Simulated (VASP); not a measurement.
Set up this calculation in VASP 6.6.1, as the native input.

* Task: relaxation of cell and atoms
* Functional: PBE
* Potentials or basis: VASP PAW PBE potentials, release 64 (In_d, Se)
* Cutoff: 600 eV
* k mesh: 6 × 6 × 1
* Occupations: gaussian, width 0.1 eV
* Spin: no spin polarisation
* Dipole correction: no
* Further INCAR settings: ALGO = Normal; EDIFF = 1e-06; IBRION = 2; EDIFFG = -0.025; NSW = 80; ISIF = 3

The structure of InSe lies in POSCAR:

```
InSe
1.0
    4.0715185349     -0.0392431640      0.0029912322
   -2.0697448444      3.5250689511      0.0424907496
    0.0136959404      0.2325568718     18.2652592277
In Se
4 4
Direct
    0.3153933858      0.6552925864      0.1744863972
    0.6692985524      0.3214071464      0.6741149365
    0.3382415319      0.6735853556      0.3293161984
    0.6720714483      0.3470462253      0.8226149226
    0.3454035961      0.6923754541      0.6056535168
    0.6583506585      0.3262901304      0.1051064142
    0.3263460451      0.6543996549      0.8910807121
    0.6748947818      0.3296034468      0.3976269022
```

One way to write it, as run:

INCAR

```
SYSTEM = InSe
  PREC = Accurate
  ENCUT = 600
  EDIFF = 1E-6
  ISMEAR = 0
  SIGMA = 0.1
  LREAL = .False.
  LASPH = .True.
  NELM = 60
  ALGO = Normal
  ISIF = 3
  LWAVE = .False.
  LCHARG = .False.
  GGA = PE
  IBRION = 2
  NSW = 80
  EDIFFG = -0.025
```

KPOINTS

```
regular mesh
0
Gamma
  6 6 1
  0 0 0
```

Potentials or basis: VASP PAW PBE potentials, release 64 (In_d, Se).

Launch:

```bash
$ cat potpaw_PBE.64/In_d/POTCAR potpaw_PBE.64/Se/POTCAR > POTCAR
$ mpirun -np 1 vasp_std > vasp.out
```

Results of the run:

```
Relaxed volume                        : 33.61 Å³/atom
Relaxed cell                          : a = 4.090 Å, b = 4.089 Å, c = 18.579 Å, α = 89.49°, β = 90.25°, γ = 120.05°
Space group after relaxing (to 0.1 Å) : C2 (No. 5)
Energy gained by relaxing             : 15.9 meV/atom
Ionic steps                           : 12
Pressure after relaxing               : 0.0 GPa
Largest force after relaxing          : 0.023 eV/Å
Band gap on the k mesh                : 0.74 eV
```

Caveat: spin-orbit coupling is left out, which moves the levels of the heavy elements.

Wall time 31 min on 1 thread of Intel(R) Xeon(R) 6975P-C (Granite Rapids), on a shared host, peak memory 0.63 GiB.
